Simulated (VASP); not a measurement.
LiCa: single point with PBE

The system is LiCa.

```
CELL_PARAMETERS angstrom
3.97483 0.00000 0.00000
0.00000 3.97483 0.00000
0.00000 0.00000 3.97483
ATOMIC_POSITIONS crystal
Li 0.00000 0.00000 0.00000
Ca 0.50000 0.50000 0.50000
```

| Item | Value |
| --- | --- |
| Program | VASP 6.6.1 |
| Task | single point |
| Functional | PBE |
| Potentials or basis | VASP PAW PBE potentials, release 64 (Li_sv, Ca_sv) |
| Cutoff | 520 eV |
| k mesh | 14 × 14 × 14 |
| Occupations | gaussian, width 0.1 eV |
| Spin | no spin polarisation |

```json
{"Band gap on the k mesh": "zero (an odd number of electrons rules out a gap without spin polarisation)"}
```

Levels at points of the mesh, in eV from the Fermi level:
```tsv
k point	band 4	band 5	band 6	band 7	band 8	band 9
(0.00, 0.00, 0.00)	-22.99	-22.99	-3.87	1.09	1.09	3.56
(0.50, 0.00, 0.00)	-22.99	-22.99	-2.03	-1.26	1.60	2.28
(0.50, 0.50, 0.00)	-23.05	-22.98	-0.32	0.18	0.18	0.55
(0.50, 0.50, 0.50)	-23.04	-23.04	0.07	0.07	0.07	3.23
```

It took 27 s on 1 thread of Intel Xeon 8481C, with other jobs on the host, peak memory 0.24 GiB.
